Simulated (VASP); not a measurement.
# RbCdH3 (Pm-3m) in VASP: single point with PBE

Aim: the single point of RbCdH3 with PBE.

Program: VASP 6.6.1. These are calculated values, not measurements. Logs are shortened: lines on timing, memory, paths and dates and some standing lists are left out, and cuts for length are marked.

**1. The cell of the first run**

Symmetry: Pm-3m, No. 221, cubic system. Conventional cell: a = 4.146 Å, b = 4.146 Å, c = 4.146 Å, α = 90.00°, β = 90.00°, γ = 90.00°. Within 3.9 Å of Rb (site symmetry m-3m) lie 12 H at 2.93 Å and 8 Cd at 3.59 Å. Cd (site symmetry m-3m) has 6 H at 2.07 Å within 2.7 Å. H (site symmetry 4/mmm) has 2 Cd at 2.07 Å within 2.7 Å.

**2. Single point, PBE, collinear spin, zero start**

Input file INCAR:

```
SYSTEM = RbCdH3
PREC     = Accurate       ! precision mode
ENCUT    = 500            ! plane-wave cutoff, eV
EDIFF    = 1E-6           ! SCF threshold, eV
ISMEAR   = -1             ! smearing method
SIGMA    = 0.0771         ! smearing width, eV
LREAL    = .False.        ! projectors in reciprocal space
LASPH    = .True.         ! aspherical terms in the spheres
NELM     = 200            ! most SCF steps
ALGO     = Normal         ! electronic algorithm
ISIF     = 2              ! what is computed and relaxed
LWAVE    = .False.        ! write WAVECAR
LCHARG   = .True.         ! write CHGCAR
ISPIN    = 2              ! spin polarisation
MAGMOM   = 0 0 0 0 0      ! initial moments
LORBIT   = 11             ! projections on sites
GGA      = PE             ! functional
LELF     = .True.         ! ELF
LVHAR    = .True.       
NELECT   = 25.0         
NBANDS   = 24             ! bands
GGA_COMPAT= .False.
```

Input file KPOINTS:

```
regular mesh
0
Gamma
  4 4 4
  0 0 0
```

Input file POSCAR:

```
RbCdH3
1.0
    4.1463818824      0.0000000000      0.0000000000
    0.0000000000      4.1463818824      0.0000000000
    0.0000000000      0.0000000000      4.1463818824
Rb Cd H
1 1 3
Direct
    0.0000000000      0.0000000000      0.0000000000
    0.5000000000      0.5000000000      0.5000000000
    0.0000000000      0.5000000000      0.5000000000
    0.5000000000      0.0000000000      0.5000000000
    0.5000000000      0.5000000000      0.0000000000
```

Potentials or basis: VASP PAW PBE potentials, release 64 (Rb_sv, Cd, H).

On the command line:

```console
$ cat potpaw_PBE.64/Rb_sv/POTCAR potpaw_PBE.64/Cd/POTCAR potpaw_PBE.64/H/POTCAR > POTCAR
$ mpirun -np 1 vasp_std > vasp.out
```

OUTCAR:

```text
SYSTEM = RbCdH3
   PREC = Accurate
   ENCUT = 500
   EDIFF = 1E-6
   ISMEAR = -1
   LREAL = .False.
   LASPH = .True.
   NELM = 200
   ISIF = 2
   ISPIN = 2
   LORBIT = 11
   GGA = PE
   NELECT = 25.0

 ion  position               nearest neighbor table
   1  0.000  0.000  0.000-   3 2.93   4 2.93   5 2.93   3 2.93   4 2.93   3 2.93   5 2.93   3 2.93
                             4 2.93   5 2.93   4 2.93   5 2.93   2 3.59   2 3.59   2 3.59   2 3.59
   2  0.500  0.500  0.500-   3 2.07   4 2.07   5 2.07   5 2.07   4 2.07   3 2.07   1 3.59   1 3.59
                             1 3.59   1 3.59   1 3.59   1 3.59   1 3.59   1 3.59
   3  0.000  0.500  0.500-   2 2.07   2 2.07   1 2.93   1 2.93   1 2.93   1 2.93
   4  0.500  0.000  0.500-   2 2.07   2 2.07   1 2.93   1 2.93   1 2.93   1 2.93
   5  0.500  0.500  0.000-   2 2.07   2 2.07   1 2.93   1 2.93   1 2.93   1 2.93

  LATTYP: Found a simple cubic cell.
 ALAT       =     4.1463818824

  Lattice vectors:

 A1 = (   4.1463818824,   0.0000000000,   0.0000000000)
 A2 = (   0.0000000000,   4.1463818824,   0.0000000000)
 A3 = (   0.0000000000,   0.0000000000,   4.1463818824)

Analysis of symmetry for initial positions (statically):
=====================================================================
 Subroutine PRICEL returns:
 Original cell was already a primitive cell.

 Routine SETGRP: Setting up the symmetry group for a
 simple cubic supercell.

 Subroutine GETGRP returns: Found 48 space group operations
 (whereof 48 operations were pure point group operations)
 out of a pool of 48 trial point group operations.

The static configuration has the point symmetry O_h .

Analysis of symmetry for dynamics (positions and initial velocities):
=====================================================================
 Subroutine PRICEL returns:
 Original cell was already a primitive cell.

 Routine SETGRP: Setting up the symmetry group for a
 simple cubic supercell.

 Subroutine GETGRP returns: Found 48 space group operations
 (whereof 48 operations were pure point group operations)
 out of a pool of 48 trial point group operations.

The dynamic configuration has the point symmetry O_h .

Analysis of structural, dynamic, and magnetic symmetry:
=====================================================================
 Subroutine PRICEL returns:
 Original cell was already a primitive cell.

 Routine SETGRP: Setting up the symmetry group for a
 simple cubic supercell.

 Subroutine GETGRP returns: Found 48 space group operations
 (whereof 48 operations were pure point group operations)
 out of a pool of 48 trial point group operations.

The overall configuration has the point symmetry O_h .

 Subroutine INISYM returns: Found 48 space group operations
 (whereof 48 operations are pure point group operations),
 and found     1 'primitive' translations

----------------------------------------------------------------------------------------

                                     Primitive cell

  volume of cell :      71.2866

  direct lattice vectors                    reciprocal lattice vectors
     4.146381882  0.000000000  0.000000000     0.241174120  0.000000000  0.000000000
     0.000000000  4.146381882  0.000000000     0.000000000  0.241174120  0.000000000
     0.000000000  0.000000000  4.146381882     0.000000000  0.000000000  0.241174120

  length of vectors
     4.146381882  4.146381882  4.146381882     0.241174120  0.241174120  0.241174120

  position of ions in fractional coordinates (direct lattice)
     0.000000000  0.000000000  0.000000000
     0.500000000  0.500000000  0.500000000
     0.000000000  0.500000000  0.500000000
     0.500000000  0.000000000  0.500000000
     0.500000000  0.500000000  0.000000000

  ion indices of the primitive-cell ions
   primitive index   ion index
                 1           1
                 2           2
                 3           3
                 4           4
                 5           5

----------------------------------------------------------------------------------------

 KPOINTS: regular mesh

[... 27 lines left out ...]
  0.250000  0.250000  0.000000     12.000000
  0.500000  0.250000  0.000000     12.000000
  0.500000  0.500000  0.000000      3.000000
  0.250000  0.250000  0.250000      8.000000
  0.500000  0.250000  0.250000     12.000000
  0.500000  0.500000  0.250000      6.000000
  0.500000  0.500000  0.500000      1.000000
   k-points           NKPTS =     10   k-points in BZ     NKDIM =     10   number of bands    NBANDS=     24
   number of dos      NEDOS =    301   number of ions     NIONS =      5
   total plane-waves  NPLWV =  27000
   dimension x,y,z NGX =    30 NGY =   30 NGZ =   30
   dimension x,y,z NGXF=    60 NGYF=   60 NGZF=   60
   ions per type =               1   1   3
   NGX,Y,Z   is equivalent  to a cutoff of  12.03, 12.03, 12.03 a.u.
   NGXF,Y,Z  is equivalent  to a cutoff of  24.06, 24.06, 24.06 a.u.
 SYSTEM =  RbCdH3
   PREC   = accura    normal or accurate (medium, high low for compatibility)
   ISTART =      0    job   : 0-new  1-cont  2-samecut
   ICHARG =      2    charge: 1-file 2-atom 10-const
   ISPIN  =      2    spin polarized calculation?
   LNONCOLLINEAR =      F non collinear calculations
   LSORBIT =      F    spin-orbit coupling
   LASPH  =      T    aspherical Exc in radial PAW
   ENCUT  =  500.0 eV  36.75 Ry    6.06 a.u.   7.56  7.56  7.56*2*pi/ulx,y,z
   NELM   =    200;   NELMIN=  2; NELMDL= -5     # of ELM steps
   EDIFF  = 0.1E-05   stopping-criterion for ELM
   LREAL  =      F    real-space projection
   EDIFFG = 0.1E-04   stopping-criterion for IOM
   NSW    =      0    number of steps for IOM
   IBRION =     -1    ionic relax: 0-MD 1-quasi-New 2-CG
   NFREE  =      0    steps in history (QN), initial steepest desc. (CG)
   ISIF   =      2    stress and relaxation
   ISYM   =      2    0-nonsym 1-usesym 2-fastsym
   POTIM  = 0.5000    time-step for ionic-motion
   TEBEG  =    0.0;   TEEND  =   0.0 temperature during run
   PSTRESS=    0.0 pullay stress
   NELECT =      25.0000    total number of electrons
   NUPDOWN=      -1.0000    fix difference up-down
   EMIN   =  10.00;   EMAX   =-10.00  energy-range for DOS
   EFERMI =   0.00;   METHOD = LEGACY
   ISMEAR =    -1;   SIGMA  =   0.08  broadening in eV -4-tet -1-fermi 0-gaus
   EFERMI_NEDOS =   21; number of points for ismear=-14 and -15
   IALGO  =     38    algorithm
   IMIX   =      4    mixing-type and parameters
     AMIX     =   0.40;   BMIX     =  1.00
     AMIX_MAG =   1.60;   BMIX_MAG =  1.00
  volume/ion in A,a.u.               =      14.26        96.21
  Fermi-wavevector in a.u.,A,eV,Ry     =   1.154478  2.181646 18.134099  1.332819
  Thomas-Fermi vector in A             =   2.291114
   LORBIT       =     11    0 simple, 1 ext, 2 COOP (PROOUT), +10 PAW based schemes
   GGA     = PE    functional components
   LHFCALC =     F    Hartree Fock is set to
   AEXX    =    0.0000 exact exchange contribution
   IVDW    =     0    specifies the selected vdW correction
   LEPSILON=     F    determine dielectric tensor
   LRPA    =     F    only Hartree local field effects (RPA)
 spin polarized calculation
  energy-cutoff  :      500.00
  volume of cell :       71.29
 maximum number of plane-waves:      1856
   NGX = 15   NGY = 15   NGZ = 15

 number of electron      24.9999994 magnetization       0.0000068

 number of electron      24.9999994 magnetization      -0.0000030

 Free energy of the ion-electron system (eV)
  ---------------------------------------------------
  ext. energy  EPLUGINS =         0.00000000
  ---------------------------------------------------
  free energy    TOTEN  =        -9.04507290 eV

  energy without entropy =       -9.02849867  energy(sigma->0) =       -9.03678578

 E-fermi :   4.2101     XC(G=0):  -9.4839

 val. band max:        3.6597631062   @ k =   0.5000   0.5000   0.0000
 cond. band min:       4.3355793526   @ k =   0.5000   0.0000   0.0000
 fundamental gap:      0.6758162464
 Fermi energy:         4.2100590543

 spin component 1

 k-point     1 :       0.0000    0.0000    0.0000
  band No.  band energies     occupation
      1     -26.2668      1.00000
      2     -10.2828      1.00000
      3     -10.2828      1.00000
      4     -10.2828      1.00000
      5      -7.2506      1.00000
      6      -7.2506      1.00000
[... 259 lines left out ...]
     23      15.6207      0.00000
     24      15.6207      0.00000
 Fermi energy:         4.2100590543

 spin component 2

 k-point     1 :       0.0000    0.0000    0.0000
  band No.  band energies     occupation
      1     -26.2668      1.00000
      2     -10.2828      1.00000
      3     -10.2828      1.00000
      4     -10.2828      1.00000
      5      -7.2506      1.00000
      6      -7.2506      1.00000
[... 259 lines left out ...]
     23      15.6207      0.00000
     24      15.6207      0.00000

------------------------ aborting loop because EDIFF is reached ----------------------------------------

  FORCE on cell =-STRESS in cart. coord.  units (eV):
  Direction    XX          YY          ZZ          XY          YZ          ZX
  --------------------------------------------------------------------------------------
  -------------------------------------------------------------------------------------
  Total        7.6520588      7.6520588      7.6520588     -0.0000000     -0.0000000     -0.0000000
  in kB      171.9812037    171.9812037    171.9812037     -0.0000000     -0.0000000     -0.0000000
  external PRESSURE =     171.9812037 kB  Pullay stress =       0.0000000 kB

 VOLUME and BASIS-vectors are now :
 -----------------------------------------------------------------------------
  energy-cutoff  :      500.00
  volume of cell :       71.29
      direct lattice vectors                 reciprocal lattice vectors
     4.146381882  0.000000000  0.000000000     0.241174120  0.000000000  0.000000000
     0.000000000  4.146381882  0.000000000     0.000000000  0.241174120  0.000000000
     0.000000000  0.000000000  4.146381882     0.000000000  0.000000000  0.241174120

 POSITION                                       TOTAL-FORCE (eV/Angst)
 -----------------------------------------------------------------------------------
      0.00000      0.00000      0.00000         0.000000      0.000000      0.000000
      2.07319      2.07319      2.07319         0.000000      0.000000      0.000000
      0.00000      2.07319      2.07319         0.000000      0.000000      0.000000
      2.07319      0.00000      2.07319         0.000000      0.000000      0.000000
      2.07319      2.07319      0.00000         0.000000      0.000000      0.000000
 -----------------------------------------------------------------------------------
    total drift:                                0.000000      0.000000      0.000000

  FREE ENERGIE OF THE ION-ELECTRON SYSTEM (eV)
  ---------------------------------------------------
  free  energy   TOTEN  =        -9.0450728974 eV

  energy  without entropy=       -9.0284986710  energy(sigma->0) =       -9.03678578

 total charge

# of ion       s       p       d       tot
------------------------------------------
    1        1.958   5.359   0.078   7.395
    2        0.617   0.410   9.509  10.536
    3        0.513   0.010   0.000   0.523
    4        0.513   0.010   0.000   0.523
    5        0.513   0.010   0.000   0.523
--------------------------------------------------
tot          4.115   5.798   9.587  19.500

 magnetization (x)

# of ion       s       p       d       tot
------------------------------------------
    1        0.000  -0.000   0.000   0.000
    2        0.000   0.000   0.000   0.000
    3       -0.000  -0.000   0.000  -0.000
    4       -0.000  -0.000   0.000  -0.000
    5       -0.000  -0.000   0.000  -0.000
--------------------------------------------------
tot          0.000  -0.000   0.000   0.000
```

It took 54 s on 1 thread of Intel Xeon (Emerald Rapids), shared host; peak memory 0.19 GiB.

Results:

```
Free energy                                           : -9.0451 eV
Net moment                                            : 0.00 μB per cell
Valence electrons inside the program's atomic spheres : Rb 7.39; Cd 10.54; H 0.52
```

Levels at points of the mesh, in eV from the Fermi level:
Spin up:
| k point | band 10 | band 11 | band 12 | band 13 | band 14 | band 15 |
| --- | --- | --- | --- | --- | --- | --- |
| (0.00, 0.00, 0.00) | -10.39 | -3.47 | -3.47 | 0.95 | 0.95 | 0.95 |
| (0.50, 0.00, 0.00) | -8.16 | -7.37 | -2.87 | 0.13 | 0.13 | 0.51 |
| (0.50, 0.50, 0.00) | -7.45 | -6.34 | -6.34 | -0.55 | 1.33 | 2.55 |
| (0.50, 0.50, 0.50) | -6.86 | -6.86 | -6.86 | -4.04 | 2.47 | 2.47 |
Spin down:
```csv
k point,band 10,band 11,band 12,band 13,band 14,band 15
"(0.00, 0.00, 0.00)",-10.39,-3.47,-3.47,0.95,0.95,0.95
"(0.50, 0.00, 0.00)",-8.16,-7.37,-2.87,0.13,0.13,0.51
"(0.50, 0.50, 0.00)",-7.45,-6.34,-6.34,-0.55,1.33,2.55
"(0.50, 0.50, 0.50)",-6.86,-6.86,-6.86,-4.04,2.47,2.47
```

Caveat: the k points lie up to 0.38 Å⁻¹ apart; the cell carries a net charge on a neutralising background, which shifts energy and pressure; the cell is charged against a uniform background, so pressure and absolute levels hang on convention; no moment was typed at the start, so none could form.
